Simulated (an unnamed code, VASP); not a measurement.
# LaTaO in VASP and in the unnamed code

File INCAR:

```
SYSTEM = LaTaO
ALGO = Normal ; EDIFF = 1E-7
EDIFFG = -0.04 ; ENCUT = 700
GGA = PE ; GGA_COMPAT = .False.
IBRION = 2 ; ISIF = 3
ISMEAR = 0 ; LASPH = .True.
LCHARG = .False. ; LMAXMIX = 6
LREAL = .False. ; LWAVE = .False.
NELM = 200 ; NELMIN = 4
NSW = 90 ; PREC = Accurate
SIGMA = 0.1
```

KPOINTS

```
k-points
0
Gamma
  4 4 4
  0 0 0
```

File POSCAR:

```
LaTaO
1.0
    4.1149274600      0.0000000000      0.0000000000
    0.0000000000      4.1149274600      0.0000000000
    0.0000000000      0.0000000000      5.8639137500
La Ta O
2 2 2
Direct
    0.0000000000      0.5000000000      0.7134095400
    0.5000000000      0.0000000000      0.2865904600
    0.0000000000      0.0000000000      0.5000000000
    0.5000000000      0.5000000000      0.5000000000
    0.0000000000      0.0000000000      0.0000000000
    0.5000000000      0.5000000000      0.0000000000
```

Input for the unnamed code:

```yaml
crystal:
  lattice:
    - [4.11492746, 0.0, 0.0]
    - [0.0, 4.11492746, 0.0]
    - [0.0, 0.0, 5.86391375]
  atoms:
    - { symbol: La, position: [0.0, 0.5, 0.71340954] }
    - { symbol: La, position: [0.5, 0.0, 0.28659046] }
    - { symbol: Ta, position: [0.0, 0.0, 0.5] }
    - { symbol: Ta, position: [0.5, 0.5, 0.5] }
    - { symbol: O, position: [0.0, 0.0, 0.0] }
    - { symbol: O, position: [0.5, 0.5, 0.0] }
basis:
  ecutwfc: 420
kpoints:
  mp_grid: { grid: [4, 4, 4] }
hamiltonian:
  xc: pbe
scf:
  occupations: { method: gaussian, width: 0.1 }
  lower_state_search: "off"
output:
  forces: true
  stress: true
  eigenvalues: true
relax:
  adjacent_minimum: "off"
  f_tol: 0.04
  max_steps: 70
  cell: { stress_tol: 0.4 }
```

Change from the starting cell: species swapped into the GdOF type (P4/nmm, No. 129).

Alike in both runs: task relaxation of cell and atoms; functional PBE; k mesh 4 × 4 × 4; occupations gaussian, width 0.1 eV; no spin polarisation.

```csv
,VASP,unnamed code
version,VASP 6.6.1,unnamed code
potentials or method,"VASP PAW PBE potentials, release 64 (La, Ta_sv_GW, O)","scalar-relativistic, plane waves, PAW"
plane-wave cutoff (eV),700,420
valence electrons in the cell,60,60
```

```csv
,VASP,unnamed code,unnamed code less VASP
"gap on the k mesh at the Fermi level, each at its own relaxed structure (eV)",none,none,-
relaxed volume (Å³/atom),18.63,23.18,+4.557
relaxed length of the cell vector where the two differ most in proportion (Å),4.129,8.981,+4.8520
```

A gap of «none» marks a metal or a gap that the smearing closes. One of these differences is far larger than is usual between the two programs; its cause wasn't traced.

The k mesh is coarse, so the values compare programs but aren't converged. Spin-orbit coupling is off throughout.

Cost of the runs:

- unnamed code: 120 s of wall time on 1 thread of an Arm Neoverse V2, started by `dft run input.yaml --threads 1 --pin off --max-ram 2560MiB --backend cpu --events-out ev --progress --plain --runs-dir out`.

Each time is that of a single run on a host shared with other jobs, which can slow it. The unnamed code's time covers its whole relaxation, of 21 steps. The unnamed code was a development build. These times show the scale of the cost.
